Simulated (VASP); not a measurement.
## CmBi: single point with PBE

CmBi:

```
Cm Bi
1.0
     0.00000    3.16400    3.16400
     3.16400    0.00000    3.16400
     3.16400    3.16400    0.00000
Cm Bi
1 1
Direct
  0.50000 0.50000 0.50000
  0.00000 0.00000 0.00000
```

```yaml
Program: VASP 6.6.1
Task: single point
Functional: PBE
Potentials_or_basis: VASP PAW PBE potentials, release 64 (Cm, Bi_d)
Cutoff: 520 eV
k_mesh: 9 × 9 × 9
Occupations: fermi-dirac, width 0.03 eV
Spin: collinear spin
Starting_moments: "[7.0, 0.0] μB"
Dipole_correction: no
k_mesh_for_the_DOS: 14 × 14 × 14
Occupations_for_the_DOS: tetrahedron
Further_INCAR_settings: ALGO = Normal; EDIFF = 1e-06
```

```yaml
Net_moment: 6.98 μB per cell
Site_moments: Cm +6.75; Bi -0.09 μB
Valence_electrons_inside_the_program's_atomic_spheres: Cm 16.14; Bi 13.09
```

Levels at points of the mesh, in eV from the Fermi level:
Spin up:
```tsv
k point	band 17	band 18	band 19	band 20	band 21	band 22	band 23	band 24
(0.00, 0.00, 0.00)	-3.00	0.74	0.74	0.74	1.32	1.32	1.32	1.69
(0.50, 0.00, 0.00)	-2.99	-2.99	-2.15	-2.15	2.61	2.67	2.67	3.32
(0.50, 0.50, 0.00)	-3.02	-2.59	-0.87	-0.18	-0.18	1.64	2.68	3.56
```
Spin down:
```
           k point  band 10  band 11  band 12  band 13  band 14  band 15  band 16  band 17
(0.00, 0.00, 0.00)   -11.43    -0.51    -0.51    -0.51     0.56     0.91     0.91     0.91
(0.50, 0.00, 0.00)   -10.01    -4.42    -1.80    -1.80     0.53     0.67     0.67     0.83
(0.50, 0.50, 0.00)   -10.60    -2.29    -0.91    -0.91    -0.14     0.69     0.71     0.76
```

Wall time 3.9 min on 1 thread of Intel(R) Xeon(R) 6975P-C (Granite Rapids), with other jobs on the host, peak memory 0.44 GiB.

Caveat: the magnetic or orbital state may not be the lowest; spin-orbit coupling is left out, which moves the levels of the heavy elements.
